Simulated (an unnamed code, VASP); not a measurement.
**One calculation of CdSe3S, two programs**

```
Cd Se S
1.0
     5.01806    0.00000    0.00000
     0.00000    5.01806    0.00000
     0.00000    0.00000    5.00853
Cd Se S
1 3 1
Direct
  0.00000 0.00000 0.48549
  0.00000 0.50000 0.48522
  0.00000 0.00000 0.98540
  0.50000 0.00000 0.48522
  0.50000 0.50000 0.99719
```

Change from the starting cell: species swapped into the RbSeBr3 type (P4mm, No. 99).

Alike in both runs: task single point; functional PBE; k mesh 4 × 4 × 4; occupations gaussian, width 0.1 eV; no spin polarisation.

|  | VASP | unnamed code |
| --- | --- | --- |
| version | VASP 6.6.1 | unnamed code |
| potentials or method | VASP PAW PBE potentials, release 64 (Cd, Se, S) | scalar-relativistic, plane waves, PAW |
| plane-wave cutoff (eV) | 520 | 420 |
| valence electrons in the cell | 36 | 74 |

|  | VASP | unnamed code | unnamed code less VASP |
| --- | --- | --- | --- |
| gap on the k mesh at the Fermi level (eV) | none | none | - |
| pressure (GPa) | 5.1 | 4.7 | -0.39 |
| traceless stress, the component that is largest in VASP (GPa) | 0.17 | 0.16 | -0.005 |
| rms of the force components (eV/Å) | 0.041 | 0.041 | +0.0002 |

Atom by atom the forces differ by 0.001 eV/Å (rms over components). A gap of «none» marks a metal or a gap that the smearing closes. VASP's potentials hold 36 valence electrons a cell and the unnamed code's 74, so a difference there can come from the potentials and not from the codes.

Run times:

- unnamed code: 7.3 s of wall time on 1 thread of an Intel Xeon Platinum 8259CL (Skylake/Cascade Lake), started by `dft run input.yaml --threads 1 --pin off --max-ram 2560MiB --backend cpu --events-out ev --progress --plain --runs-dir out`.

Each time is that of a single run on a shared host, so it is rough. A time includes anything else that the run computed. The unnamed code was a development build. These times show the scale of the cost.
